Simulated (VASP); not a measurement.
Write the native input for VASP 6.6.1 that does the following.

```yaml
Task: single point
Functional: r2SCAN
Potentials_or_basis: VASP PAW PBE potentials, release 64 (Hf_pv, S)
Cutoff: 440 eV
k_mesh: 12 × 12 × 1
Occupations: gaussian, width 0.01 eV
Spin: no spin polarisation
Dipole_correction: yes
Further_INCAR_settings: ALGO = Normal; EDIFF = 1e-06; NBANDS = 18
```

System: HfS2, a slab with vacuum.

```
CELL_PARAMETERS angstrom
3.61249 0.00000 0.00000
-1.80624 3.16011 0.00000
0.00000 0.00000 30.43027
ATOMIC_POSITIONS crystal
Hf 0.00000 0.00000 0.29576
S 0.33263 0.66525 0.34307
S 0.66737 0.33475 0.24845
```

This cell differs from its parent crystal: uniaxial x strain -1.0%.

The input as run:

POSCAR

```
HfS2
1.0
    3.6124867069      0.0000000000      0.0000000000
   -1.8062433535      3.1601063222      0.0000000000
    0.0000000000      0.0000000000     30.4302746848
Hf S
1 2
Direct
    0.0000000000      0.0000000000      0.2957580927
    0.3326256166      0.6652512332      0.3430693986
    0.6673743834      0.3347487668      0.2484467868
```

INCAR.step1

```
PREC = Accurate
ENCUT = 440
ISMEAR = 0
SIGMA = 0.01
LREAL = F
LASPH = T
NELM = 120
LDIPOL = T
IDIPOL = 3
DIPOL = 0.5 0.5 0.296
NBANDS = 18
GGA = PE
ALGO = Normal
EDIFF = 1E-5
LWAVE = T
LCHARG = F
GGA_COMPAT = F
NELMDL = -8
```

INCAR.step2

```
PREC = Accurate
ENCUT = 440
EDIFF = 1E-6
ISMEAR = 0
SIGMA = 0.01
LREAL = F
LASPH = T
NELM = 120
ALGO = Normal
ISIF = 2
LWAVE = F
LCHARG = F
LDIPOL = T
IDIPOL = 3
DIPOL = 0.5 0.5 0.296
METAGGA = R2SCAN
LMIXTAU = T
NBANDS = 18
ISTART = 1
GGA_COMPAT = F
```

KPOINTS

```
regular mesh
0
Gamma
  12 12 1
```

Potentials or basis: VASP PAW PBE potentials, release 64 (Hf_pv, S).

Launch:

```bash
$ cat potpaw_PBE.64/Hf_pv/POTCAR potpaw_PBE.64/S/POTCAR > POTCAR
$ cp INCAR.step1 INCAR
$ mpirun -np 1 vasp_std > vasp.out
$ cp INCAR.step2 INCAR
$ mpirun -np 1 vasp_std > vasp.out
```

Results of the run:

- Largest force: 0.086 eV/Å
- Band gap on the k mesh: 1.61 eV (least direct gap 2.36 eV)

Caveat: the cell differs from its parent crystal (uniaxial x strain -1.0%); the PAW data sets were made with another functional, which shifts forces and pressure a little; spin-orbit coupling is left out, which moves the levels of the heavy elements.

Wall time 23 min on 1 thread of Oxide Virtual Turin-like Processor, with other jobs on the host, peak memory 0.53 GiB.
